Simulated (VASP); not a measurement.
# GaAs (F-43m) in VASP: further runs

The runs below take GaAs through single point, relaxation of the atoms, with PBE.

All numbers are computed with VASP 6.6.1; they aren't measurements. Logs are shortened: lines on timing, memory, paths and dates and some standing lists are left out, and cuts for length are marked.

## (1) The cell of the first run

The structure is cubic, space group F-43m (No. 216). Conventional cell: a = 5.691 Å, b = 5.691 Å, c = 5.691 Å, α = 90.00°, β = 90.00°, γ = 90.00°. Ga (site symmetry -43m) has 4 As at 2.46 Å within 3.3 Å. As (site symmetry -43m) has 4 Ga at 2.46 Å within 3.3 Å.

## (2) Single point, PBE

Contents of INCAR:

```
ALGO = Normal ; EDIFF = 1E-6
ENCUT = 500 ; GGA = PE
GGA_COMPAT = F ; ISIF = 2
ISMEAR = 0 ; LASPH = T
LCHARG = T ; LELF = T
LREAL = F ; LVHAR = T
LWAVE = F ; NBANDS = 16
NELM = 120 ; PREC = Accurate
SIGMA = 0.01
```

Contents of KPOINTS:

```
k-points
0
Gamma
  8 8 8
```

Contents of POSCAR:

```
GaAs
1.0
    0.0000000000      2.8453433334      2.8453433334
    2.8453433334      0.0000000000      2.8453433334
    2.8453433334      2.8453433334      0.0000000000
Ga As
1 1
Direct
    0.0000000000      0.0000000000      0.0000000000
    0.2500000000      0.2500000000      0.2500000000
```

Potentials or basis: VASP PAW PBE potentials, release 64 (Ga_d, As).

Run with:

```bash
$ cat potpaw_PBE.64/Ga_d/POTCAR potpaw_PBE.64/As/POTCAR > POTCAR
$ mpirun -np 1 vasp_std > vasp.out
```

OUTCAR:

```text
EDIFF = 1E-6
   ENCUT = 500
   GGA = PE
   ISIF = 2
   ISMEAR = 0
   LASPH = T
   LREAL = F
   NELM = 120
   PREC = Accurate

 ion  position               nearest neighbor table
   1  0.000  0.000  0.000-   2 2.46   2 2.46   2 2.46   2 2.46
   2  0.250  0.250  0.250-   1 2.46   1 2.46   1 2.46   1 2.46

  LATTYP: Found a face centered cubic cell.
 ALAT       =     5.6906866668

  Lattice vectors:

 A1 = (   0.0000000000,   2.8453433334,   2.8453433334)
 A2 = (   2.8453433334,   0.0000000000,   2.8453433334)
 A3 = (   2.8453433334,   2.8453433334,   0.0000000000)

Analysis of symmetry for initial positions (statically):
=====================================================================
 Subroutine PRICEL returns:
 Original cell was already a primitive cell.

 Routine SETGRP: Setting up the symmetry group for a
 face centered cubic supercell.

 Subroutine GETGRP returns: Found 24 space group operations
 (whereof 24 operations were pure point group operations)
 out of a pool of 48 trial point group operations.

The static configuration has the point symmetry T_d .

Analysis of symmetry for dynamics (positions and initial velocities):
=====================================================================
 Subroutine PRICEL returns:
 Original cell was already a primitive cell.

 Routine SETGRP: Setting up the symmetry group for a
 face centered cubic supercell.

 Subroutine GETGRP returns: Found 24 space group operations
 (whereof 24 operations were pure point group operations)
 out of a pool of 48 trial point group operations.

The dynamic configuration has the point symmetry T_d .

 Subroutine INISYM returns: Found 24 space group operations
 (whereof 24 operations are pure point group operations),
 and found     1 'primitive' translations

----------------------------------------------------------------------------------------

                                     Primitive cell

  volume of cell :      46.0717

  direct lattice vectors                    reciprocal lattice vectors
     0.000000000  2.845343333  2.845343333    -0.175725718  0.175725718  0.175725718
     2.845343333  0.000000000  2.845343333     0.175725718 -0.175725718  0.175725718
     2.845343333  2.845343333  0.000000000     0.175725718  0.175725718 -0.175725718

  length of vectors
     4.023923132  4.023923132  4.023923132     0.304365872  0.304365872  0.304365872

  position of ions in fractional coordinates (direct lattice)
     0.000000000  0.000000000  0.000000000
     0.250000000  0.250000000  0.250000000

  ion indices of the primitive-cell ions
   primitive index   ion index
                 1           1
                 2           2

----------------------------------------------------------------------------------------

 KPOINTS: k-points

Automatic generation of k-mesh.
 Grid dimensions read from file:
 generate k-points for:    8    8    8

 Generating k-lattice:

  Cartesian coordinates                     Fractional coordinates (reciprocal lattice)
    -0.021965715  0.021965715  0.021965715     0.125000000  0.000000000  0.000000000
     0.021965715 -0.021965715  0.021965715     0.000000000  0.125000000  0.000000000
     0.021965715  0.021965715 -0.021965715     0.000000000  0.000000000  0.125000000

  Length of vectors
     0.038045734  0.038045734  0.038045734

  Shift w.r.t. Gamma in fractional coordinates (k-lattice)
     0.000000000  0.000000000  0.000000000

 Subroutine IBZKPT returns following result:
 ===========================================

 Found     29 irreducible k-points:

 Following reciprocal coordinates:
            Coordinates               Weight
  0.000000  0.000000  0.000000      1.000000
  0.125000  0.000000  0.000000      8.000000
  0.250000  0.000000  0.000000      8.000000
  0.375000  0.000000  0.000000      8.000000
  0.500000  0.000000  0.000000      4.000000
  0.125000  0.125000  0.000000      6.000000
[... 16 lines left out ...]
  0.500000  0.250000  0.125000     48.000000
 -0.375000  0.250000  0.125000     24.000000
 [... further k-points ...]
   k-points           NKPTS =     29   k-points in BZ     NKDIM =     29   number of bands    NBANDS=     16
   number of dos      NEDOS =    301   number of ions     NIONS =      2
   total plane-waves  NPLWV =  27000
   dimension x,y,z NGX =    30 NGY =   30 NGZ =   30
   dimension x,y,z NGXF=    60 NGYF=   60 NGZF=   60
   ions per type =               1   1
   NGX,Y,Z   is equivalent  to a cutoff of  12.39, 12.39, 12.39 a.u.
   NGXF,Y,Z  is equivalent  to a cutoff of  24.79, 24.79, 24.79 a.u.
 SYSTEM =  unknown system
   PREC   = accura    normal or accurate (medium, high low for compatibility)
   ISTART =      0    job   : 0-new  1-cont  2-samecut
   ICHARG =      2    charge: 1-file 2-atom 10-const
   ISPIN  =      1    spin polarized calculation?
   LNONCOLLINEAR =      F non collinear calculations
   LSORBIT =      F    spin-orbit coupling
   LASPH  =      T    aspherical Exc in radial PAW
   ENCUT  =  500.0 eV  36.75 Ry    6.06 a.u.   7.34  7.34  7.34*2*pi/ulx,y,z
   NELM   =    120;   NELMIN=  2; NELMDL= -5     # of ELM steps
   EDIFF  = 0.1E-05   stopping-criterion for ELM
   LREAL  =      F    real-space projection
   EDIFFG = 0.1E-04   stopping-criterion for IOM
   NSW    =      0    number of steps for IOM
   IBRION =     -1    ionic relax: 0-MD 1-quasi-New 2-CG
   NFREE  =      0    steps in history (QN), initial steepest desc. (CG)
   ISIF   =      2    stress and relaxation
   ISYM   =      2    0-nonsym 1-usesym 2-fastsym
   POTIM  = 0.5000    time-step for ionic-motion
   TEBEG  =    0.0;   TEEND  =   0.0 temperature during run
   PSTRESS=    0.0 pullay stress
   NELECT =      18.0000    total number of electrons
   NUPDOWN=      -1.0000    fix difference up-down
   EMIN   =  10.00;   EMAX   =-10.00  energy-range for DOS
   EFERMI =   0.00;   METHOD = LEGACY
   ISMEAR =     0;   SIGMA  =   0.01  broadening in eV -4-tet -1-fermi 0-gaus
   EFERMI_NEDOS =   21; number of points for ismear=-14 and -15
   IALGO  =     38    algorithm
   IMIX   =      4    mixing-type and parameters
     AMIX     =   0.40;   BMIX     =  1.00
     AMIX_MAG =   1.60;   BMIX_MAG =  1.00
  volume/ion in A,a.u.               =      23.04       155.45
  Fermi-wavevector in a.u.,A,eV,Ry     =   1.196798  2.261621 19.487983  1.432326
  Thomas-Fermi vector in A             =   2.332730
   LORBIT       =      0    0 simple, 1 ext, 2 COOP (PROOUT), +10 PAW based schemes
   GGA     = PE    functional components
   LHFCALC =     F    Hartree Fock is set to
   AEXX    =    0.0000 exact exchange contribution
   IVDW    =     0    specifies the selected vdW correction
   LEPSILON=     F    determine dielectric tensor
   LRPA    =     F    only Hartree local field effects (RPA)
 non-spin polarized calculation
 Gauss-broadening in eV      SIGMA  =   0.01
  energy-cutoff  :      500.00
  volume of cell :       46.07
 maximum number of plane-waves:      1211
 NGX is ok and might be reduce to    30

 number of electron      17.9999985 magnetization

 Free energy of the ion-electron system (eV)
  ---------------------------------------------------
  ext. energy  EPLUGINS =         0.00000000
  ---------------------------------------------------
  free energy    TOTEN  =        -8.26223877 eV

  energy without entropy =       -8.26223877  energy(sigma->0) =       -8.26223877

 E-fermi :   3.7929     XC(G=0):  -9.4997

 val. band max:        3.7510206555   @ k =   0.0000   0.0000   0.0000
 cond. band min:       4.1244076617   @ k =   0.0000   0.0000   0.0000
 fundamental gap:      0.3733870063
 Fermi energy:         3.7928550550

 k-point     1 :       0.0000    0.0000    0.0000
  band No.  band energies     occupation
      1     -11.0241      2.00000
      2     -11.0241      2.00000
      3     -11.0241      2.00000
      4     -10.9497      2.00000
      5     -10.9497      2.00000
      6      -8.8358      2.00000
[... 8 lines left out ...]
     15      13.8246      0.00000
     16      13.8246      0.00000

 k-point     2 :       0.1250    0.0000    0.0000
  band No.  band energies     occupation
      1     -11.0363      2.00000
      2     -11.0208      2.00000
      3     -11.0208      2.00000
      4     -10.9498      2.00000
      5     -10.9498      2.00000
      6      -8.6585      2.00000
[... 8 lines left out ...]
     15      12.9896      0.00000
     16      12.9896      0.00000

 k-point     3 :       0.2500    0.0000    0.0000
  band No.  band energies     occupation
      1     -11.0633      2.00000
      2     -11.0136      2.00000
      3     -11.0136      2.00000
      4     -10.9494      2.00000
      5     -10.9494      2.00000
      6      -8.1637      2.00000
[... 8 lines left out ...]
     15      12.7484      0.00000
     16      12.7484      0.00000

 k-point     4 :       0.3750    0.0000    0.0000
  band No.  band energies     occupation
      1     -11.0877      2.00000
      2     -11.0079      2.00000
      3     -11.0079      2.00000
      4     -10.9474      2.00000
      5     -10.9474      2.00000
      6      -7.5037      2.00000
[... 8 lines left out ...]
     15      13.8836      0.00000
     16      13.8836      0.00000
[... 324 lines left out ...]
 k-point    22 :       0.3750    0.2500    0.1250
  band No.  band energies     occupation
      1     -11.0843      2.00000
      2     -11.0050      2.00000
      3     -11.0024      2.00000
      4     -10.9570      2.00000
      5     -10.9449      2.00000
      6      -7.7466      2.00000
[... 8 lines left out ...]
     15      14.5919      0.00000
     16      15.0547      0.00000

 k-point    23 :       0.5000    0.2500    0.1250
  band No.  band energies     occupation
      1     -11.0996      2.00000
      2     -11.0016      2.00000
      3     -10.9962      2.00000
      4     -10.9558      2.00000
      5     -10.9452      2.00000
      6      -7.1370      2.00000
[... 8 lines left out ...]
     15      14.4864      0.00000
     16      15.9243      0.00000

 k-point    24 :      -0.3750    0.2500    0.1250
  band No.  band energies     occupation
      1     -11.1054      2.00000
      2     -11.0009      2.00000
      3     -10.9939      2.00000
      4     -10.9536      2.00000
      5     -10.9463      2.00000
      6      -6.7997      2.00000
[... 8 lines left out ...]
     15      15.2988      0.00000
     16      15.7727      0.00000

 [... further k-points ...]

------------------------ aborting loop because EDIFF is reached ----------------------------------------

  FORCE on cell =-STRESS in cart. coord.  units (eV):
  Direction    XX          YY          ZZ          XY          YZ          ZX
  --------------------------------------------------------------------------------------
  -------------------------------------------------------------------------------------
  Total        0.5758613      0.5758613      0.5758613      0.0000000      0.0000000     -0.0000000
  in kB       20.0260109     20.0260109     20.0260109      0.0000000      0.0000000     -0.0000000
  external PRESSURE =      20.0260109 kB  Pullay stress =       0.0000000 kB

 VOLUME and BASIS-vectors are now :
 -----------------------------------------------------------------------------
  energy-cutoff  :      500.00
  volume of cell :       46.07
      direct lattice vectors                 reciprocal lattice vectors
     0.000000000  2.845343333  2.845343333    -0.175725718  0.175725718  0.175725718
     2.845343333  0.000000000  2.845343333     0.175725718 -0.175725718  0.175725718
     2.845343333  2.845343333  0.000000000     0.175725718  0.175725718 -0.175725718

 POSITION                                       TOTAL-FORCE (eV/Angst)
 -----------------------------------------------------------------------------------
      0.00000      0.00000      0.00000        -0.000000      0.000000      0.000000
      1.42267      1.42267      1.42267         0.000000     -0.000000     -0.000000
 -----------------------------------------------------------------------------------
    total drift:                                0.000000      0.000000      0.000000

  FREE ENERGIE OF THE ION-ELECTRON SYSTEM (eV)
  ---------------------------------------------------
  free  energy   TOTEN  =        -8.2622387658 eV

  energy  without entropy=       -8.2622387658  energy(sigma->0) =       -8.26223877
```

Wall time 46 s (1 thread of Intel Xeon 8481C, shared host); peak memory 0.17 GiB.

What came out:

```
Free energy            : -8.2622 eV
Pressure               : 2.0 GPa
Band gap on the k mesh : 0.37 eV
```

Caveat: semilocal functionals underestimate gaps, and a narrow one can read as zero.

## (3) Relaxation of the atoms, PBE

Contents of INCAR:

```
  PREC = Accurate
  ENCUT = 450
  EDIFF = 1E-7
  ISMEAR = 0
  SIGMA = 0.01
  LREAL = F
  LASPH = T
  NELM = 120
  ALGO = Normal
  ISIF = 2
  LWAVE = F
  LCHARG = F
  GGA = PE
  IBRION = 2
  NSW = 80
  EDIFFG = -0.001
  GGA_COMPAT = F
  NELMIN = 4
```

Contents of KPOINTS:

```
regular mesh
0
Gamma
  8 8 8
```

POSCAR is that of step 2.

Potentials or basis: VASP PAW PBE potentials, release 64 (Ga_d, As).

Run with:

```bash
$ cat potpaw_PBE.64/Ga_d/POTCAR potpaw_PBE.64/As/POTCAR > POTCAR
$ mpirun -np 1 vasp_std > vasp.out
```

OUTCAR:

```text
PREC = Accurate
   ENCUT = 450
   EDIFF = 1E-7
   ISMEAR = 0
   LREAL = F
   LASPH = T
   NELM = 120
   ISIF = 2
   GGA = PE
   IBRION = 2
   NSW = 80
   EDIFFG = -0.001
   NELMIN = 4

 ion  position               nearest neighbor table
   1  0.000  0.000  0.000-   2 2.46   2 2.46   2 2.46   2 2.46
   2  0.250  0.250  0.250-   1 2.46   1 2.46   1 2.46   1 2.46

  LATTYP: Found a face centered cubic cell.
 ALAT       =     5.6906866668

  Lattice vectors:

[... 573 lines left out ...]

  FORCE on cell =-STRESS in cart. coord.  units (eV):
  Direction    XX          YY          ZZ          XY          YZ          ZX
  --------------------------------------------------------------------------------------
  -------------------------------------------------------------------------------------
  Total        0.5613974      0.5613974      0.5613974      0.0000000      0.0000000     -0.0000000
  in kB       19.5230185     19.5230185     19.5230185      0.0000000      0.0000000     -0.0000000
  external PRESSURE =      19.5230185 kB  Pullay stress =       0.0000000 kB

 VOLUME and BASIS-vectors are now :
 -----------------------------------------------------------------------------
  energy-cutoff  :      450.00
  volume of cell :       46.07
      direct lattice vectors                 reciprocal lattice vectors
     0.000000000  2.845343333  2.845343333    -0.175725718  0.175725718  0.175725718
     2.845343333  0.000000000  2.845343333     0.175725718 -0.175725718  0.175725718
     2.845343333  2.845343333  0.000000000     0.175725718  0.175725718 -0.175725718

 POSITION                                       TOTAL-FORCE (eV/Angst)
 -----------------------------------------------------------------------------------
      0.00000      0.00000      0.00000         0.000000     -0.000000     -0.000000
      1.42267      1.42267      1.42267        -0.000000      0.000000      0.000000
 -----------------------------------------------------------------------------------
    total drift:                                0.000001      0.000001      0.000000

  FREE ENERGIE OF THE ION-ELECTRON SYSTEM (eV)
  ---------------------------------------------------
  free  energy   TOTEN  =        -8.2617229553 eV

  energy  without entropy=       -8.2617229553  energy(sigma->0) =       -8.26172296

 reached required accuracy - stopping structural energy minimisation
```

OSZICAR:

```text
N       E                     dE             d eps       ncg     rms          rms(c)
DAV:   1     0.787040380274E+02    0.78704E+02   -0.86134E+03   762   0.173E+03
DAV:   2    -0.209319256212E+01   -0.80797E+02   -0.78125E+02   844   0.310E+02
DAV:   3    -0.830726244988E+01   -0.62141E+01   -0.61714E+01   944   0.730E+01
DAV:   4    -0.841656199146E+01   -0.10930E+00   -0.10927E+00   846   0.110E+01
DAV:   5    -0.841821547942E+01   -0.16535E-02   -0.16535E-02   930   0.117E+00    0.284E+00
DAV:   6    -0.827891931374E+01    0.13930E+00   -0.25812E-01  1173   0.952E+00    0.172E+00
DAV:   7    -0.826034916031E+01    0.18570E-01   -0.72016E-02   972   0.212E+00    0.559E-01
DAV:   8    -0.826119999640E+01   -0.85084E-03   -0.10537E-02   869   0.142E+00    0.101E-01
DAV:   9    -0.826160546131E+01   -0.40546E-03   -0.10904E-03   900   0.458E-01    0.548E-02
DAV:  10    -0.826166830192E+01   -0.62841E-04   -0.77970E-05   982   0.990E-02    0.295E-02
DAV:  11    -0.826172215997E+01   -0.53858E-04   -0.83265E-05   814   0.745E-02    0.372E-03
DAV:  12    -0.826172256280E+01   -0.40283E-06   -0.13059E-06   927   0.170E-02    0.148E-03
DAV:  13    -0.826172297635E+01   -0.41355E-06   -0.56369E-07   829   0.614E-03    0.611E-04
DAV:  14    -0.826172295530E+01    0.21049E-07   -0.14392E-08   512   0.158E-03
   1 F= -.82617230E+01 E0= -.82617230E+01  d E =-.826172E+01
```

Wall time 34 s (1 thread of Intel Xeon 8481C, shared host); peak memory 0.16 GiB.

Results:

| Item | Value |
| --- | --- |
| Free energy | -8.2617 eV |
| Pressure after relaxing | 2.0 GPa |
| Band gap on the k mesh | 0.37 eV |

Final structure:
```yaml
crystal:
  lattice:
    - [0.00000, 2.84534, 2.84534]
    - [2.84534, 0.00000, 2.84534]
    - [2.84534, 2.84534, 0.00000]
  atoms:
    - { symbol: Ga, position: [0.00000, 0.00000, 0.00000] }
    - { symbol: As, position: [0.25000, 0.25000, 0.25000] }
```

Caveat: the relaxation stopped at its first step, so nothing moved; semilocal functionals underestimate gaps, and a narrow one can read as zero.
